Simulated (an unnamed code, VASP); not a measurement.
**YbB2 in VASP and in the unnamed code**

The input POSCAR:

```
YbB2
1.0
    3.2196200000      0.0000000000      0.0000000000
   -1.6098100000      2.7882703700      0.0000000000
    0.0000000000      0.0000000000      3.6962779000
Yb B
1 2
Direct
    0.0000000000      0.0000000000      0.0000000000
    0.3333000000      0.6667000000      0.5000000000
    0.6666000000      0.3333000000      0.5000000000
```

File INCAR.step1:

```
SYSTEM = YbB2
PREC = Accurate
ENCUT = 520
ISMEAR = -1
SIGMA = 0.1
LREAL = .False.
LASPH = .True.
NELM = 80
NBANDS = 22
GGA = PE
ALGO = Normal
EDIFF = 1E-4
LWAVE = .True.
LCHARG = .False.
```

File INCAR.step2:

```
SYSTEM = YbB2
PREC = Accurate
ENCUT = 520
EDIFF = 1E-6
ISMEAR = -1
SIGMA = 0.1
LREAL = .False.
LASPH = .True.
NELM = 80
ALGO = Normal
ISIF = 2
LWAVE = .False.
LCHARG = .False.
METAGGA = R2SCAN
LMIXTAU = .True.
NBANDS = 22
ISTART = 1
```

KPOINTS

```
regular mesh
0
Gamma
  6 6 5
  0 0 0
```

Input for the unnamed code:

```yaml
crystal:
  lattice:
    - [3.21962, 0.0, 0.0]
    - [-1.60981, 2.78827037, 0.0]
    - [0.0, 0.0, 3.6962779]
  atoms:
    - { symbol: Yb, position: [0.0, 0.0, 0.0] }
    - { symbol: B, position: [0.3333, 0.6667, 0.5] }
    - { symbol: B, position: [0.6666, 0.3333, 0.5] }
  symmetry: { tolerance: 0.0003 }
kpoints:
  mp_grid: { grid: [6, 6, 5], shift: [0, 0, 0] }
magnetization:
  spin_polarized: false
scf:
  occupations: { method: fermi_dirac }
hamiltonian:
  pseudopotentials: { kind: paw }
  xc: r2scan
basis:
  ecutwfc: 500
output:
  forces: true
  stress: true
  eigenvalues: true
  write_density: true
  write_potential: true
  elf: true
  volumetric_format: npy
```

Alike in both runs: task single point; functional r2SCAN; k mesh 6 × 6 × 5; no spin polarisation.

```csv
,VASP,unnamed code
version,VASP 6.6.1,unnamed code
potentials or method,"VASP PAW PBE potentials, release 64 (Yb, B)",PAW plane waves
plane-wave cutoff (eV),520,500
occupations,"fermi-dirac, width 0.1 eV",fermi-dirac
valence electrons in the cell,30,30
```

|  | VASP | unnamed code | unnamed code less VASP |
| --- | --- | --- | --- |
| gap on the k mesh at the Fermi level (eV) | none | none | - |
| pressure (GPa) | 7.1 | 7.1 | 0.00 |
| traceless stress, the component that is largest in VASP (GPa) | 5.39 | 5.39 | +0.003 |

VASP's potentials were made for PBE, not for r2SCAN. A gap of «none» marks a metal or a gap that the smearing closes. The unnamed code's warnings: structure snapped to symmetry.

The k mesh is coarse, so the values compare programs but aren't converged. Spin-orbit coupling is off throughout.
